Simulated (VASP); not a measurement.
Set up this calculation in VASP 6.6.1, as the native input.

- Task: single point
- Functional: PBE
- Potentials or basis: VASP PAW PBE potentials, release 64 (Ba_sv, F)
- Cutoff: 600 eV
- k mesh: 6 × 6 × 6
- Occupations: gaussian, width 0.02 eV
- Spin: no spin polarisation
- Dipole correction: no
- Further INCAR settings: ALGO = Normal; EDIFF = 1e-06; NBANDS = 19

The structure of BaF2 lies in POSCAR:

```
BaF2
1.0
    0.0000000000      3.1228000000      3.1228000000
    3.1228000000      0.0000000000      3.1228000000
    3.1228000000      3.1228000000      0.0000000000
Ba F
1 2
Direct
    0.0000000000      0.0000000000      0.0000000000
    0.2500000000      0.2500000000      0.2500000000
    0.7500000000      0.7500000000      0.7500000000
```

One way to write it, as run:

INCAR

```
SYSTEM = BaF2
  PREC = Accurate
  ENCUT = 600
  EDIFF = 1E-6
  ISMEAR = 0
  SIGMA = 0.02
  LREAL = .FALSE.
  LASPH = .TRUE.
  NELM = 120
  ALGO = Normal
  ISIF = 2
  LWAVE = .FALSE.
  LCHARG = .TRUE.
  GGA = PE
  LELF = .TRUE.
  LVHAR = .TRUE.
  NBANDS = 19
  GGA_COMPAT = .FALSE.
```

KPOINTS

```
Automatic mesh
0
G
  6 6 6
  0 0 0
```

Potentials or basis: VASP PAW PBE potentials, release 64 (Ba_sv, F).

Launch:

```sh
$ cat potpaw_PBE.64/Ba_sv/POTCAR potpaw_PBE.64/F/POTCAR > POTCAR
$ mpirun -np 1 vasp_std > vasp.out
```

It gave:

- Pressure: 0.9 GPa
- Band gap on the k mesh: 6.68 eV (least direct gap 6.74 eV)

Caveat: spin-orbit coupling is left out, which moves the levels of the heavy elements.

It took 31 s on 1 thread of Intel Xeon 8259CL, on a shared host, peak memory 0.21 GiB.
